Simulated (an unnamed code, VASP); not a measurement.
# BN in VASP and in the unnamed code

Contents of INCAR:

```
SYSTEM = BN
PREC = Accurate
ENCUT = 520
EDIFF = 1E-6
ISMEAR = 0
SIGMA = 0.05
LREAL = .FALSE.
LASPH = .TRUE.
NELM = 60
ALGO = Normal
ISIF = 2
LWAVE = .FALSE.
LCHARG = .FALSE.
GGA = CA
NBANDS = 16
```

The input KPOINTS:

```
Automatic mesh
0
G
  12 12 4
  0 0 0
```

POSCAR

```
BN
1.0
    2.4879749622      0.0000000000      0.0000000000
   -1.2439874811      2.1546495212      0.0000000000
    0.0000000000      0.0000000000      6.6528450489
B N
2 2
Direct
    0.3333333333      0.6666666667      0.2500000000
    0.6666666667      0.3333333333      0.7500000000
    0.3333333333      0.6666666667      0.7500000000
    0.6666666667      0.3333333333      0.2500000000
```

Input for the unnamed code:

```yaml
crystal:
  lattice:
    - [2.4879749622, 0.0, 0.0]
    - [-1.2439874811, 2.1546495212, 0.0]
    - [0.0, 0.0, 6.6528450489]
  atoms:
    - { symbol: B, position: [0.3333333333, 0.6666666667, 0.25] }
    - { symbol: B, position: [0.6666666667, 0.3333333333, 0.75] }
    - { symbol: "N", position: [0.3333333333, 0.6666666667, 0.75] }
    - { symbol: "N", position: [0.6666666667, 0.3333333333, 0.25] }
basis:
  ecutwfc: 520.0
kpoints:
  mp_grid: { grid: [12, 12, 4] }
hamiltonian:
  xc: lda
  pseudopotentials: { kind: paw, paw: { folder: soft_1 } }
scf:
  occupations: { method: gaussian, width: 0.05 }
output:
  forces: true
  stress: true
  eigenvalues: true
```

Alike in both runs: task single point; functional LDA; k mesh 12 × 12 × 4; occupations gaussian, width 0.05 eV; no spin polarisation.

|  | VASP | unnamed code |
| --- | --- | --- |
| version | VASP 6.6.1 | unnamed code |
| potentials or method | VASP PAW LDA potentials, release 64 (B, N), cutoff 520 eV | scalar-relativistic, plane waves, PAW |
| valence electrons in the cell | 16 | 16 |

The unnamed code gave:

| Quantity | Value |
| --- | --- |
| gap on the k mesh at the Fermi level (eV) | 4.12 |
| least direct gap on the mesh (eV) | 4.55 |
| pressure (GPa) | -0.1 |
| traceless stress, the component that is largest in VASP (GPa) | -0.48 |

Task: Estimate VASP's values.

Result: gap on the k mesh at the Fermi level (eV): 4.11; least direct gap on the mesh (eV): 4.54; pressure (GPa): 0.5; traceless stress, the component that is largest in VASP (GPa): -1.27.

LDA's correlation is that of Perdew and Zunger in VASP and of Perdew and Wang (1992) in the unnamed code.

Run times:

- unnamed code: 1.4 s of wall time on 1 thread of an Intel Xeon 6975P-C (Granite Rapids), started by `dft run input.yaml --threads 1 --pin off --max-ram 2048MiB --backend cpu --events-out ev --progress --plain --runs-dir out`.

Each run was timed once on a host shared with other jobs, which can slow it. A time includes anything else that the run computed. The unnamed code was a development build.
